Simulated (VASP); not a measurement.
# W (P6/mmm) in VASP: single point with LDA

Aim: the single point of W with LDA.

Program: VASP 6.6.1. These are calculated values, not measurements. Logs are shortened: lines on timing, memory, paths and dates and some standing lists are left out, and cuts for length are marked.

### 1 The cell of the first run

It takes space group P6/mmm (No. 191, hexagonal). The conventional cell has a = 2.916 Å, b = 2.916 Å, c = 3.901 Å, α = 90.00°, β = 90.00°, γ = 120.00°. W (site symmetry 6/mmm) has 8 W at 2.92 to 3.90 Å within 4.0 Å.

This isn't the form of W at room conditions, which is bcc.

### 2 Single point, LDA

File INCAR:

```
PREC = Accurate ; ENCUT = 500
EDIFF = 1E-6 ; ISMEAR = 1
SIGMA = 0.2 ; LREAL = False
LASPH = True ; NELM = 120
ALGO = Normal ; ISIF = 2
LWAVE = False ; LCHARG = False
NBANDS = 13 ; GGA_COMPAT = False
```

File KPOINTS:

```
Automatic mesh
0
Gamma
  7 7 5
```

File POSCAR:

```
W
1.0
    2.9164100000      0.0000000000      0.0000000000
   -1.4582100000      2.5256900000      0.0000000000
    0.0000000000      0.0000000000      3.9011100000
W
1
Direct
    0.6666666667      0.3333333333      0.5000000000
```

Potentials or basis: VASP PAW LDA potentials, release 64 (W_sv).

Run with:

```console
$ cat potpaw_LDA.64/W_sv/POTCAR > POTCAR
$ mpirun -np 1 vasp_std > vasp.out
```

OUTCAR:

```text
PREC = Accurate
   ENCUT = 500
   EDIFF = 1E-6
   ISMEAR = 1
   LREAL = False
   LASPH = True
   NELM = 120
   ISIF = 2

 ion  position               nearest neighbor table
   1  0.667  0.333  0.500-

  LATTYP: Found a hexagonal cell.
 ALAT       =     2.9164100000
 C/A-ratio  =     1.3376411410

  Lattice vectors:

 A1 = (   2.9164100000,   0.0000000000,   0.0000000000)
 A2 = (  -1.4582100000,   2.5256900000,   0.0000000000)
 A3 = (   0.0000000000,   0.0000000000,   3.9011100000)

Analysis of symmetry for initial positions (statically):
=====================================================================
 Subroutine PRICEL returns:
 Original cell was already a primitive cell.

 Routine SETGRP: Setting up the symmetry group for a
 hexagonal supercell.

 Subroutine GETGRP returns: Found 24 space group operations
 (whereof 12 operations were pure point group operations)
 out of a pool of 24 trial point group operations.

The static configuration has the point symmetry D_3h.
 The point group associated with its full space group is D_6h.

Analysis of symmetry for dynamics (positions and initial velocities):
=====================================================================
 Subroutine PRICEL returns:
 Original cell was already a primitive cell.

 Routine SETGRP: Setting up the symmetry group for a
 hexagonal supercell.

 Subroutine GETGRP returns: Found 24 space group operations
 (whereof 12 operations were pure point group operations)
 out of a pool of 24 trial point group operations.

The dynamic configuration has the point symmetry D_3h.
 The point group associated with its full space group is D_6h.

 Subroutine INISYM returns: Found 24 space group operations
 (whereof 12 operations are pure point group operations),
 and found     1 'primitive' translations

----------------------------------------------------------------------------------------

                                     Primitive cell

  volume of cell :      28.7354

  direct lattice vectors                    reciprocal lattice vectors
     2.916410000  0.000000000  0.000000000     0.342887317  0.197966383  0.000000000
    -1.458210000  2.525690000  0.000000000     0.000000000  0.395931409  0.000000000
     0.000000000  0.000000000  3.901110000     0.000000000  0.000000000  0.256337299

  length of vectors
     2.916410000  2.916416702  3.901110000     0.395932319  0.395931409  0.256337299

  position of ions in fractional coordinates (direct lattice)
     0.666666667  0.333333333  0.500000000

  ion indices of the primitive-cell ions
   primitive index   ion index
                 1           1

----------------------------------------------------------------------------------------

 KPOINTS: Automatic mesh

Automatic generation of k-mesh.
 Grid dimensions read from file:
 generate k-points for:    7    7    5

 Generating k-lattice:

  Cartesian coordinates                     Fractional coordinates (reciprocal lattice)
     0.048983902  0.028280912  0.000000000     0.142857143  0.000000000  0.000000000
     0.000000000  0.056561630  0.000000000     0.000000000  0.142857143  0.000000000
     0.000000000  0.000000000  0.051267460     0.000000000  0.000000000  0.200000000

  Length of vectors
     0.056561760  0.056561630  0.051267460

  Shift w.r.t. Gamma in fractional coordinates (k-lattice)
     0.000000000  0.000000000  0.000000000

 Subroutine IBZKPT returns following result:
 ===========================================

 Found     24 irreducible k-points:

 Following reciprocal coordinates:
            Coordinates               Weight
  0.000000  0.000000  0.000000      1.000000
  0.142857  0.000000  0.000000      6.000000
  0.285714  0.000000  0.000000      6.000000
  0.428571  0.000000  0.000000      6.000000
  0.142857  0.142857  0.000000      6.000000
  0.285714  0.142857  0.000000     12.000000
[... 16 lines left out ...]
  0.428571  0.142857  0.400000     12.000000
  0.285714  0.285714  0.400000     12.000000
   k-points           NKPTS =     24   k-points in BZ     NKDIM =     24   number of bands    NBANDS=     13
   number of dos      NEDOS =    301   number of ions     NIONS =      1
   total plane-waves  NPLWV =  16128
   dimension x,y,z NGX =    24 NGY =   24 NGZ =   28
   dimension x,y,z NGXF=    48 NGYF=   48 NGZF=   56
   ions per type =               1
   NGX,Y,Z   is equivalent  to a cutoff of  13.68, 13.68, 11.93 a.u.
   NGXF,Y,Z  is equivalent  to a cutoff of  27.36, 27.36, 23.86 a.u.
 SYSTEM =  unknown system
   PREC   = accura    normal or accurate (medium, high low for compatibility)
   ISTART =      0    job   : 0-new  1-cont  2-samecut
   ICHARG =      2    charge: 1-file 2-atom 10-const
   ISPIN  =      1    spin polarized calculation?
   LNONCOLLINEAR =      F non collinear calculations
   LSORBIT =      F    spin-orbit coupling
   LASPH  =      T    aspherical Exc in radial PAW
   ENCUT  =  500.0 eV  36.75 Ry    6.06 a.u.   5.32  5.32  7.11*2*pi/ulx,y,z
   NELM   =    120;   NELMIN=  2; NELMDL= -5     # of ELM steps
   EDIFF  = 0.1E-05   stopping-criterion for ELM
   LREAL  =      F    real-space projection
   EDIFFG = 0.1E-04   stopping-criterion for IOM
   NSW    =      0    number of steps for IOM
   IBRION =     -1    ionic relax: 0-MD 1-quasi-New 2-CG
   NFREE  =      0    steps in history (QN), initial steepest desc. (CG)
   ISIF   =      2    stress and relaxation
   ISYM   =      2    0-nonsym 1-usesym 2-fastsym
   POTIM  = 0.5000    time-step for ionic-motion
   TEBEG  =    0.0;   TEEND  =   0.0 temperature during run
   PSTRESS=    0.0 pullay stress
   NELECT =      14.0000    total number of electrons
   NUPDOWN=      -1.0000    fix difference up-down
   EMIN   =  10.00;   EMAX   =-10.00  energy-range for DOS
   EFERMI =   0.00;   METHOD = LEGACY
   ISMEAR =     1;   SIGMA  =   0.20  broadening in eV -4-tet -1-fermi 0-gaus
   EFERMI_NEDOS =   21; number of points for ismear=-14 and -15
   IALGO  =     38    algorithm
   IMIX   =      4    mixing-type and parameters
     AMIX     =   0.40;   BMIX     =  1.00
     AMIX_MAG =   1.60;   BMIX_MAG =  1.00
  volume/ion in A,a.u.               =      28.74       193.92
  Fermi-wavevector in a.u.,A,eV,Ry     =   1.288186  2.434319 22.577822  1.659423
  Thomas-Fermi vector in A             =   2.420155
   LORBIT       =      0    0 simple, 1 ext, 2 COOP (PROOUT), +10 PAW based schemes
   GGA     = CA    functional components
   LHFCALC =     F    Hartree Fock is set to
   AEXX    =    0.0000 exact exchange contribution
   IVDW    =     0    specifies the selected vdW correction
   LEPSILON=     F    determine dielectric tensor
   LRPA    =     F    only Hartree local field effects (RPA)
 non-spin polarized calculation
 Methfessel and Paxton  Order N= 1 SIGMA  =   0.20
  energy-cutoff  :      500.00
  volume of cell :       28.74
 maximum number of plane-waves:       740
 NGX is ok and might be reduce to    24
   NGX = 11   NGY = 11   NGZ = 15

 number of electron      14.0000003 magnetization

 Free energy of the ion-electron system (eV)
  ---------------------------------------------------
  ext. energy  EPLUGINS =         0.00000000
  ---------------------------------------------------
  free energy    TOTEN  =       -10.68352243 eV

  energy without entropy =      -10.69040739  energy(sigma->0) =      -10.68581741

 E-fermi :   3.9894     XC(G=0): -10.4790

 val. band max:        3.9762049232   @ k =   0.2857   0.0000   0.2000
 cond. band min:       4.1015376888   @ k =   0.2857   0.1429   0.2000
 fundamental gap:      0.1253327656
 Fermi energy:         3.9894096978

 k-point     1 :       0.0000    0.0000    0.0000
  band No.  band energies     occupation
      1     -69.7518      2.00000
      2     -34.4043      2.00000
      3     -33.5770      2.00000
      4     -33.5770      2.00000
      5      -2.2338      2.00000
      6       1.7712      2.00000
      7       4.1573      0.00104
      8       4.1574      0.00090
      9       6.7207     -0.00000
     10       6.7207     -0.00000
     11       9.3701      0.00000
     12      16.0757      0.00000
     13      18.1386      0.00000

 k-point     2 :       0.1429    0.0000    0.0000
  band No.  band energies     occupation
      1     -69.7423      2.00000
      2     -34.3876      2.00000
      3     -33.7087      2.00000
      4     -33.6080      2.00000
      5      -1.5117      2.00000
      6       2.1161      2.00000
      7       3.6477      2.03637
      8       4.7893     -0.00000
      9       5.3191     -0.00000
     10       6.5510     -0.00000
     11      11.1720      0.00000
     12      15.8158      0.00000
     13      19.1602      0.00000

 k-point     3 :       0.2857    0.0000    0.0000
  band No.  band energies     occupation
      1     -69.7207      2.00000
      2     -34.3498      2.00000
      3     -33.9963      2.00000
      4     -33.6770      2.00000
      5       0.0543      2.00000
      6       2.4838      2.00000
      7       3.7168      2.06606
      8       3.7625      2.06809
      9       6.1924     -0.00000
     10       6.4974     -0.00000
     11      13.7035      0.00000
     12      14.4099      0.00000
     13      16.9974      0.00000
[... 305 lines left out ...]
 k-point    23 :       0.4286    0.1429    0.4000
  band No.  band energies     occupation
      1     -69.6983      2.00000
      2     -34.3242      2.00000
      3     -34.2089      2.00000
      4     -33.8206      2.00000
      5       1.3798      2.00000
      6       2.0162      2.00000
      7       4.7015     -0.00001
      8       5.5490     -0.00000
      9       5.6248     -0.00000
     10       9.9129      0.00000
     11      10.7606      0.00000
     12      12.6244      0.00000
     13      15.2049      0.00000

 k-point    24 :       0.2857    0.2857    0.4000
  band No.  band energies     occupation
      1     -69.6962      2.00000
      2     -34.3204      2.00000
      3     -34.1203      2.00000
      4     -33.9483      2.00000
      5       2.4841      2.00000
      6       2.8674      2.00000
      7       3.7672      2.06629
      8       3.7699      2.06504
      9       5.5900     -0.00000
     10      10.3629      0.00000
     11      11.9565      0.00000
     12      12.8708      0.00000
     13      15.3265      0.00000

------------------------ aborting loop because EDIFF is reached ----------------------------------------

  FORCE on cell =-STRESS in cart. coord.  units (eV):
  Direction    XX          YY          ZZ          XY          YZ          ZX
  --------------------------------------------------------------------------------------
  -------------------------------------------------------------------------------------
  Total       -6.8474067     -6.8474330     -3.4383234      0.0000136      0.0000000     -0.0000000
  in kB     -381.7858985   -381.7873654   -191.7081105      0.0007558      0.0000000     -0.0000000
  external PRESSURE =    -318.4271248 kB  Pullay stress =       0.0000000 kB

 VOLUME and BASIS-vectors are now :
 -----------------------------------------------------------------------------
  energy-cutoff  :      500.00
  volume of cell :       28.74
      direct lattice vectors                 reciprocal lattice vectors
     2.916410000  0.000000000  0.000000000     0.342887317  0.197966383  0.000000000
    -1.458210000  2.525690000  0.000000000     0.000000000  0.395931409  0.000000000
     0.000000000  0.000000000  3.901110000     0.000000000  0.000000000  0.256337299

 POSITION                                       TOTAL-FORCE (eV/Angst)
 -----------------------------------------------------------------------------------
      1.45820      0.84190      1.95056         0.000000      0.000000      0.000000
 -----------------------------------------------------------------------------------
    total drift:                               -0.000000      0.000000      0.000000

  FREE ENERGIE OF THE ION-ELECTRON SYSTEM (eV)
  ---------------------------------------------------
  free  energy   TOTEN  =       -10.6835224270 eV

  energy  without entropy=      -10.6904073889  energy(sigma->0) =      -10.68581741
```

Wall time 7 s (1 thread of Intel Xeon 8259CL, shared host); peak memory 0.13 GiB.

Results:

| Item | Value |
| --- | --- |
| Free energy | -10.6835 eV |
| Pressure | -31.8 GPa |
| Band gap on the k mesh | zero (bands 7 and 8 overlap by 1.60 eV) |

Caveat: the stress differs along the axes, from -38 to -19 GPa; spin-orbit coupling is left out, which moves the levels of the heavy elements.

The gap in the log of VASP goes by the Fermi energy; the results here count the filled bands.